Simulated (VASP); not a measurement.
# Rh12S in VASP: single point with PBE

Aim: the single point of Rh12S with PBE.

All numbers are computed with VASP 6.6.1; they aren't measurements. Logs are shortened: lines on timing, memory, paths and dates and some standing lists are left out, and cuts for length are marked.

## (1) The cell of the first run

The cell holds a slab with vacuum, 13 atoms: a = 5.417 Å, b = 5.417 Å, c = 19.174 Å, α = 90.00°, β = 90.00°, γ = 90.00°.

## (2) Single point, PBE

Contents of INCAR:

```
PREC     = Accurate       # precision mode
ENCUT    = 520            # plane-wave cutoff, eV
EDIFF    = 1E-6           # SCF threshold, eV
ISMEAR   = 0              # smearing method
SIGMA    = 0.1            # smearing width, eV
LREAL    = F              # projectors in reciprocal space
LASPH    = T              # aspherical terms in the spheres
NELM     = 60             # most SCF steps
ALGO     = Normal         # electronic algorithm
ISIF     = 2              # what is computed and relaxed
LWAVE    = F              # write WAVECAR
LCHARG   = T              # write CHGCAR
LDIPOL   = T            
IDIPOL   = 3            
DIPOL    = 0.5 0.5 0.320
GGA      = PE             # functional
LELF     = T              # ELF
LVHAR    = T            
LVACPOTAV= T            
NBANDS   = 105            # bands
```

Contents of KPOINTS:

```
regular mesh
0
Gamma
  5 5 1
```

Contents of POSCAR:

```
Rh12S
1.0
    5.4165863251      0.0000000000      0.0000000000
    0.0000000000      5.4165863251      0.0000000000
    0.0000000000      0.0000000000     19.1737394005
Rh S
12 1
Direct
    0.2500000000      0.2500000000      0.2086186693
    0.2500000000      0.7500000000      0.2086186693
    0.7500000000      0.2500000000      0.2086186693
    0.7500000000      0.7500000000      0.2086186693
    0.0000000000      0.0000000000      0.3044995949
    0.0000000000      0.5000000000      0.3044995949
    0.5000000000      0.0000000000      0.3044995949
    0.5000000000      0.5000000000      0.3044995949
    0.2500000000      0.2500000000      0.4002213256
    0.2500000000      0.7500000000      0.4002213256
    0.7500000000      0.2500000000      0.4002213256
    0.7500000000      0.7500000000      0.4002213256
    0.3333333333      0.3333333333      0.5048647440
```

Potentials or basis: VASP PAW PBE potentials, release 64 (Rh_pv, S).

On the command line:

```
$ cat potpaw_PBE.64/Rh_pv/POTCAR potpaw_PBE.64/S/POTCAR > POTCAR
$ mpirun -np 1 vasp_std > vasp.out
```

OUTCAR:

```text
PREC = Accurate
   ENCUT = 520
   EDIFF = 1E-6
   ISMEAR = 0
   LREAL = F
   LASPH = T
   NELM = 60
   ISIF = 2
   GGA = PE

 ion  position               nearest neighbor table
   1  0.250  0.250  0.209-   5 2.65   6 2.65   7 2.65   8 2.65   2 2.71   3 2.71   2 2.71   3 2.71

   2  0.250  0.750  0.209-   5 2.65   6 2.65   7 2.65   8 2.65   1 2.71   4 2.71   1 2.71   4 2.71

   3  0.750  0.250  0.209-   5 2.65   6 2.65   7 2.65   8 2.65   1 2.71   4 2.71   4 2.71   1 2.71
[... 4 lines left out ...]
                             6 2.71   7 2.71   6 2.71   7 2.71
   6  0.000  0.500  0.304-   9 2.65  10 2.65  11 2.65  12 2.65   1 2.65   2 2.65   3 2.65   4 2.65
                             5 2.71   8 2.71   5 2.71   8 2.71
   7  0.500  0.000  0.304-   9 2.65  10 2.65  11 2.65  12 2.65   1 2.65   2 2.65   3 2.65   4 2.65
                             5 2.71   8 2.71   8 2.71   5 2.71
   8  0.500  0.500  0.304-   9 2.65  10 2.65  11 2.65  12 2.65   1 2.65   2 2.65   3 2.65   4 2.65
                             6 2.71   7 2.71   7 2.71   6 2.71
   9  0.250  0.250  0.400-  13 2.11   6 2.65   7 2.65   8 2.65   5 2.65  11 2.71  10 2.71  10 2.71
                            11 2.71
  10  0.250  0.750  0.400-   5 2.65   6 2.65   7 2.65   8 2.65   9 2.71  12 2.71   9 2.71  12 2.71
                            13 3.05
  11  0.750  0.250  0.400-   5 2.65   6 2.65   7 2.65   8 2.65   9 2.71  12 2.71  12 2.71   9 2.71
                            13 3.05
  12  0.750  0.750  0.400-   5 2.65   6 2.65   7 2.65   8 2.65  10 2.71  11 2.71  11 2.71  10 2.71

  13  0.333  0.333  0.505-   9 2.11  10 3.05  11 3.05

  LATTYP: Found a simple tetragonal cell.
 ALAT       =     5.4165863251
 C/A-ratio  =     3.5398197776

  Lattice vectors:

 A1 = (   5.4165863251,   0.0000000000,   0.0000000000)
 A2 = (   0.0000000000,   5.4165863251,   0.0000000000)
 A3 = (   0.0000000000,   0.0000000000,  19.1737394005)

Analysis of symmetry for initial positions (statically):
=====================================================================
 Subroutine PRICEL returns:
 Original cell was already a primitive cell.

 Routine SETGRP: Setting up the symmetry group for a
 simple tetragonal supercell.

 Subroutine GETGRP returns: Found  2 space group operations
 (whereof  2 operations were pure point group operations)
 out of a pool of 16 trial point group operations.

The static configuration has the point symmetry C_1h.

Analysis of symmetry for dynamics (positions and initial velocities):
=====================================================================
 Subroutine PRICEL returns:
 Original cell was already a primitive cell.

 Routine SETGRP: Setting up the symmetry group for a
 simple tetragonal supercell.

 Subroutine GETGRP returns: Found  2 space group operations
 (whereof  2 operations were pure point group operations)
 out of a pool of 16 trial point group operations.

The dynamic configuration has the point symmetry C_1h.

 Subroutine INISYM returns: Found  2 space group operations
 (whereof  2 operations are pure point group operations),
 and found     1 'primitive' translations

----------------------------------------------------------------------------------------

                                     Primitive cell

  volume of cell :     562.5462

  direct lattice vectors                    reciprocal lattice vectors
     5.416586325  0.000000000  0.000000000     0.184618123  0.000000000  0.000000000
     0.000000000  5.416586325  0.000000000     0.000000000  0.184618123  0.000000000
     0.000000000  0.000000000 19.173739401     0.000000000  0.000000000  0.052154667

  length of vectors
     5.416586325  5.416586325 19.173739401     0.184618123  0.184618123  0.052154667

  position of ions in fractional coordinates (direct lattice)
     0.250000000  0.250000000  0.208618669
     0.250000000  0.750000000  0.208618669
     0.750000000  0.250000000  0.208618669
     0.750000000  0.750000000  0.208618669
     0.000000000  0.000000000  0.304499595
     0.000000000  0.500000000  0.304499595
     0.500000000  0.000000000  0.304499595
     0.500000000  0.500000000  0.304499595
     0.250000000  0.250000000  0.400221326
     0.250000000  0.750000000  0.400221326
     0.750000000  0.250000000  0.400221326
     0.750000000  0.750000000  0.400221326
     0.333333333  0.333333333  0.504864744

  ion indices of the primitive-cell ions
[... 32 lines left out ...]

  Shift w.r.t. Gamma in fractional coordinates (k-lattice)
     0.000000000  0.000000000  0.000000000

 Subroutine IBZKPT returns following result:
 ===========================================

 Found      9 irreducible k-points:

 Following reciprocal coordinates:
            Coordinates               Weight
  0.000000  0.000000  0.000000      1.000000
  0.200000  0.000000  0.000000      4.000000
  0.400000  0.000000  0.000000      4.000000
  0.200000  0.200000  0.000000      2.000000
 -0.200000  0.200000  0.000000      2.000000
  0.400000  0.200000  0.000000      4.000000
 -0.200000  0.400000  0.000000      4.000000
  0.400000  0.400000  0.000000      2.000000
 -0.400000  0.400000  0.000000      2.000000
   k-points           NKPTS =      9   k-points in BZ     NKDIM =      9   number of bands    NBANDS=    105
   number of dos      NEDOS =    301   number of ions     NIONS =     13
   total plane-waves  NPLWV = 230400
   dimension x,y,z NGX =    40 NGY =   40 NGZ =  144
   dimension x,y,z NGXF=    80 NGYF=   80 NGZF=  288
   ions per type =              12   1
   NGX,Y,Z   is equivalent  to a cutoff of  12.28, 12.28, 12.49 a.u.
   NGXF,Y,Z  is equivalent  to a cutoff of  24.55, 24.55, 24.97 a.u.
 SYSTEM =  unknown system
   PREC   = accura    normal or accurate (medium, high low for compatibility)
   ISTART =      0    job   : 0-new  1-cont  2-samecut
   ICHARG =      2    charge: 1-file 2-atom 10-const
   ISPIN  =      1    spin polarized calculation?
   LNONCOLLINEAR =      F non collinear calculations
   LSORBIT =      F    spin-orbit coupling
   LASPH  =      T    aspherical Exc in radial PAW
   ENCUT  =  520.0 eV  38.22 Ry    6.18 a.u.  10.07 10.07 35.65*2*pi/ulx,y,z
   NELM   =     60;   NELMIN=  2; NELMDL= -5     # of ELM steps
   EDIFF  = 0.1E-05   stopping-criterion for ELM
   LREAL  =      F    real-space projection
   EDIFFG = 0.1E-04   stopping-criterion for IOM
   NSW    =      0    number of steps for IOM
   IBRION =     -1    ionic relax: 0-MD 1-quasi-New 2-CG
   NFREE  =      0    steps in history (QN), initial steepest desc. (CG)
   ISIF   =      2    stress and relaxation
   ISYM   =      2    0-nonsym 1-usesym 2-fastsym
   POTIM  = 0.5000    time-step for ionic-motion
   TEBEG  =    0.0;   TEEND  =   0.0 temperature during run
   PSTRESS=    0.0 pullay stress
   NELECT =     186.0000    total number of electrons
   NUPDOWN=      -1.0000    fix difference up-down
   EMIN   =  10.00;   EMAX   =-10.00  energy-range for DOS
   EFERMI =   0.00;   METHOD = LEGACY
   ISMEAR =     0;   SIGMA  =   0.10  broadening in eV -4-tet -1-fermi 0-gaus
   EFERMI_NEDOS =   21; number of points for ismear=-14 and -15
   IALGO  =     38    algorithm
   IMIX   =      4    mixing-type and parameters
     AMIX     =   0.40;   BMIX     =  1.00
     AMIX_MAG =   1.60;   BMIX_MAG =  1.00
  volume/ion in A,a.u.               =      43.27       292.02
  Fermi-wavevector in a.u.,A,eV,Ry     =   1.132035  2.139235 17.435902  1.281503
  Thomas-Fermi vector in A             =   2.268735
   LORBIT       =      0    0 simple, 1 ext, 2 COOP (PROOUT), +10 PAW based schemes
   GGA     = PE    functional components
   LHFCALC =     F    Hartree Fock is set to
   AEXX    =    0.0000 exact exchange contribution
   IVDW    =     0    specifies the selected vdW correction
   LEPSILON=     F    determine dielectric tensor
   LRPA    =     F    only Hartree local field effects (RPA)
 non-spin polarized calculation
 Gauss-broadening in eV      SIGMA  =   0.10
  energy-cutoff  :      520.00
  volume of cell :      562.55
 maximum number of plane-waves:     15180
   NGX = 21   NGY = 21   NGZ = 71

 dipolmoment           0.000000      0.000000     -0.017850 electrons x Angstroem

 number of electron     186.0000093 magnetization

 dipolmoment           0.000000      0.000000      0.093702 electrons x Angstroem

 Free energy of the ion-electron system (eV)
  ---------------------------------------------------
  ext. energy  EPLUGINS =         0.00000000
  ---------------------------------------------------
  free energy    TOTEN  =       -83.78088648 eV

  energy without entropy =      -83.69595022  energy(sigma->0) =      -83.73841835

 E-fermi :   0.1636     XC(G=0):  -5.4936

 val. band max:        0.1297685395   @ k =   0.2000   0.2000   0.0000
 cond. band min:       0.1758992037   @ k =   0.4000   0.2000   0.0000
 fundamental gap:      0.0461306642
 Fermi energy:         0.1635981835

 k-point     1 :       0.0000    0.0000    0.0000
  band No.  band energies     occupation
      1     -47.1113      2.00000
      2     -46.8755      2.00000
      3     -46.8492      2.00000
      4     -46.8433      2.00000
      5     -46.8288      2.00000
      6     -46.7231      2.00000
[... 961 lines left out ...]
    104       1.1917      0.00000
    105       1.6432      0.00000

------------------------ aborting loop because EDIFF is reached ----------------------------------------

  FORCE on cell =-STRESS in cart. coord.  units (eV):
  Direction    XX          YY          ZZ          XY          YZ          ZX
  --------------------------------------------------------------------------------------
  -------------------------------------------------------------------------------------
  Total       -6.7615069     -6.7615069      0.7423739      0.5510018      1.7383766      1.7383760
  in kB      -19.2573231    -19.2573231      2.1143413      1.5692981      4.9510384      4.9510367
  external PRESSURE =     -12.1334350 kB  Pullay stress =       0.0000000 kB

 VOLUME and BASIS-vectors are now :
 -----------------------------------------------------------------------------
  energy-cutoff  :      520.00
  volume of cell :      562.55
      direct lattice vectors                 reciprocal lattice vectors
     5.416586325  0.000000000  0.000000000     0.184618123  0.000000000  0.000000000
     0.000000000  5.416586325  0.000000000     0.000000000  0.184618123  0.000000000
     0.000000000  0.000000000 19.173739401     0.000000000  0.000000000  0.052154667

 POSITION                                       TOTAL-FORCE (eV/Angst)
 -----------------------------------------------------------------------------------
      1.35415      1.35415      4.00000        -0.026969     -0.026969      0.088584
      1.35415      4.06244      4.00000        -0.009680      0.009108     -0.043129
      4.06244      1.35415      4.00000         0.009108     -0.009680     -0.043129
      4.06244      4.06244      4.00000        -0.123343     -0.123343     -0.128164
      0.00000      0.00000      5.83840         0.066756      0.066756      0.082257
      0.00000      2.70829      5.83840         0.090931     -0.077884     -0.028166
      2.70829      0.00000      5.83840        -0.077884      0.090931     -0.028166
      2.70829      2.70829      5.83840        -0.021033     -0.021033     -0.286240
      1.35415      1.35415      7.67374        -0.271534     -0.271534     -0.467066
      1.35415      4.06244      7.67374        -0.016001     -0.307270      0.483428
      4.06244      1.35415      7.67374        -0.307270     -0.016001      0.483428
      4.06244      4.06244      7.67374         0.043202      0.043202     -0.073081
      1.80553      1.80553      9.68015         0.643718      0.643718     -0.040555
 -----------------------------------------------------------------------------------
    total drift:                               -0.000063     -0.000063     -0.000122

  FREE ENERGIE OF THE ION-ELECTRON SYSTEM (eV)
  ---------------------------------------------------
  free  energy   TOTEN  =       -83.7808864817 eV

  energy  without entropy=      -83.6959502164  energy(sigma->0) =      -83.73841835

 vacuum level on the upper side and lower side of the slab         5.661         5.083
```

It took 44 min on 1 thread of Intel Xeon 8259CL, shared host; peak memory 0.72 GiB.

Results:

```
Free energy            : -83.7809 eV
Largest force          : 0.911 eV/Å
Band gap on the k mesh : zero (bands 93 and 94 overlap by 0.73 eV)
```

Forces on the atoms (eV/Å):
```
Rh  -0.027 -0.027  0.089
Rh  -0.010  0.009 -0.043
Rh   0.009 -0.010 -0.043
Rh  -0.123 -0.123 -0.128
Rh   0.067  0.067  0.082
Rh   0.091 -0.078 -0.028
Rh  -0.078  0.091 -0.028
Rh  -0.021 -0.021 -0.286
Rh  -0.272 -0.272 -0.467
Rh  -0.016 -0.307  0.483
Rh  -0.307 -0.016  0.483
Rh   0.043  0.043 -0.073
S    0.644  0.644 -0.041
```

The gap in the log of VASP goes by the Fermi energy; the results here count the filled bands.